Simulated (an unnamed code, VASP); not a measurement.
Yb: VASP beside the unnamed code

The input INCAR:

```
PREC = Accurate
ENCUT = 520
EDIFF = 1E-6
ISMEAR = -1
SIGMA = 0.05
LREAL = False
LASPH = True
NELM = 150
ALGO = Normal
ISIF = 2
LWAVE = False
LCHARG = False
ISPIN = 2
MAGMOM = 1 1
LORBIT = 11
LMAXMIX = 6
GGA = CA
NBANDS = 35
```

The input KPOINTS:

```
Automatic mesh
0
Gamma
  8 8 4
```

POSCAR

```
Yb
1.0
    3.8538596181      0.0000000000      0.0000000000
   -1.9269298090      3.3375403318      0.0000000000
    0.0000000000      0.0000000000      6.3430403194
Yb
2
Direct
    0.6666666667      0.3333333333      0.7500000000
    0.3333333333      0.6666666667      0.2500000000
```

input.yaml

```yaml
crystal:
  lattice:
    - [3.8538596181, 0.0, 0.0]
    - [-1.926929809, 3.3375403318, 0.0]
    - [0.0, 0.0, 6.3430403194]
  atoms:
    - { symbol: Yb, position: [0.6666666667, 0.3333333333, 0.75], spin: 1.0 }
    - { symbol: Yb, position: [0.3333333333, 0.6666666667, 0.25], spin: 1.0 }
kpoints:
  mp_grid: { grid: [8, 8, 4] }
scf:
  occupations: { method: fermi_dirac, width: 0.05 }
hamiltonian:
  xc: lda
  pseudopotentials: { kind: all_electron, lapw: { basis_error: 0.001 } }
magnetization:
  spin_polarized: true
output:
  forces: true
  stress: true
  eigenvalues: true
```

Change from the starting cell: volume scaled by 0.98.

Alike in both runs: task single point; functional LDA; k mesh 8 × 8 × 4; occupations fermi-dirac, width 0.05 eV; collinear spin.

```csv
,VASP,unnamed code
version,VASP 6.6.1,unnamed code
potentials or method,"VASP PAW PBE potentials, release 64 (Yb), cutoff 520 eV","all-electron LAPW, scalar-relativistic"
```

|  | VASP | unnamed code | unnamed code less VASP |
| --- | --- | --- | --- |
| gap on the k mesh at the Fermi level (eV) | none | none | - |
| pressure (GPa) | -4.4 | -4.3 | +0.10 |
| traceless stress, the component that is largest in VASP (GPa) | -0.07 | -0.10 | -0.029 |
| net moment per atom (μB) | 0.00 | 0.00 | 0.000 |

VASP's potentials were made for PBE, not for LDA. LDA's correlation is that of Perdew and Zunger in VASP and of Perdew and Wang (1992) in the unnamed code. A gap of «none» marks a metal or a gap that the smearing closes. The unnamed code ran all-electron here, and VASP with PAW potentials.

Neither program's run includes spin-orbit coupling. Noted on the unnamed code's run: the open f shell may have settled in a state that isn't the lowest.

Cost of the runs:

- unnamed code: 33 s of wall time on 2 threads of an Arm Neoverse V2, started by `dft run input.yaml --threads 2 --pin off --max-ram 6144MiB --backend cpu --events-out ev --progress --plain --runs-dir out`.

Each run was timed once on a shared host, so it is rough. A run may also have computed things that aren't shown. The unnamed code was a development build. These times show the scale of the cost.
